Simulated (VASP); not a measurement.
Write the native input for VASP 6.6.1 that does the following.

| Quantity | Value |
| --- | --- |
| Task | single point |
| Functional | PBE |
| Potentials or basis | VASP PAW PBE potentials, release 64 (Hf_pv) |
| Cutoff | 520 eV |
| k mesh | 6 × 6 × 2 |
| Occupations | gaussian, width 0.1 eV |
| Spin | no spin polarisation |
| Dipole correction | no |
| Further INCAR settings | ALGO = Fast; EDIFF = 1e-07; NBANDS = 28 |

The structure of Hf lies in POSCAR:

```
Hf
1.0
    3.4397864804      0.0000000000      0.0000000000
   -1.7198932402      2.9789424756      0.0000000000
    0.0000000000      0.0000000000      9.3685241541
Hf
4
Direct
    0.0000000000      0.0000000000      0.2500000000
    0.0000000000      0.0000000000      0.7500000000
    0.3333333333      0.6666666667      0.7500000000
    0.6666666667      0.3333333333      0.2500000000
```

One way to write it, as run:

INCAR

```
SYSTEM = Hf
PREC = Accurate
ENCUT = 520
EDIFF = 1E-7
ISMEAR = 0
SIGMA = 0.1
LREAL = .FALSE.
LASPH = .TRUE.
NELM = 100
ALGO = Fast
ISIF = 2
LWAVE = .FALSE.
LCHARG = .FALSE.
GGA = PE
NBANDS = 28
```

KPOINTS

```
Automatic mesh
0
G
  6 6 2
  0 0 0
```

Potentials or basis: VASP PAW PBE potentials, release 64 (Hf_pv).

Run with:

```console
$ cat potpaw_PBE.64/Hf_pv/POTCAR > POTCAR
$ mpirun -np 1 vasp_std > vasp.out
```

Results of the run:

| Quantity | Value |
| --- | --- |
| Pressure | 93.6 GPa |
| Band gap on the k mesh | zero (bands 20 and 21 overlap by 2.21 eV) |

Caveat: atoms lie so close that the PAW spheres overlap strongly, which falsifies energies and pressures; the stress differs along the axes, from -8 to 144 GPa; spin-orbit coupling is left out, which moves the levels of the heavy elements.

It took 27 s on 1 thread of Intel(R) Xeon(R) 6975P-C (Granite Rapids), on a shared host, peak memory 0.22 GiB.
